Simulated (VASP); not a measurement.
Input of a VASP 6.6.1 run:

The input INCAR:

```
PREC     = Accurate       # precision mode
ENCUT    = 520            # plane-wave cutoff, eV
EDIFF    = 1E-7           # SCF threshold, eV
ISMEAR   = 0              # smearing method
SIGMA    = 0.15           # smearing width, eV
LREAL    = False          # projectors in reciprocal space
LASPH    = True           # aspherical terms in the spheres
NELM     = 100            # most SCF steps
ALGO     = Fast           # electronic algorithm
ISIF     = 2              # what is computed and relaxed
LWAVE    = False          # write WAVECAR
LCHARG   = True           # write CHGCAR
GGA      = CA             # functional
LELF     = True           # ELF
LVHAR    = True         
NBANDS   = 13             # bands
```

KPOINTS

```
Automatic mesh
0
Gamma
  22 22 22
```

Contents of POSCAR:

```
W
1.0
   -0.9734572449      1.6974516034      1.6974516034
    1.6974516034     -0.9734572449      1.6974516034
    1.6974516034      1.6974516034     -0.9734572449
W
1
Direct
    0.0000000000      0.0000000000      0.0000000000
```

Potentials or basis: VASP PAW LDA potentials, release 64 (W_sv).

Command:

```console
$ cat potpaw_LDA.64/W_sv/POTCAR > POTCAR
$ mpirun -np 1 vasp_std > vasp.out
```

(1) What does it give for the pressure?

(2) What does it give for the band gap on the k mesh?

Answers

(1) 2.3 GPa.

(2) zero (bands 7 and 8 overlap by 2.91 eV).

Caveat: spin-orbit coupling is left out, which moves the levels of the heavy elements.

The LDA single point behind this took 1.9 min of wall time on one MPI rank of Intel Xeon 6975P-C. The host was shared with other jobs.
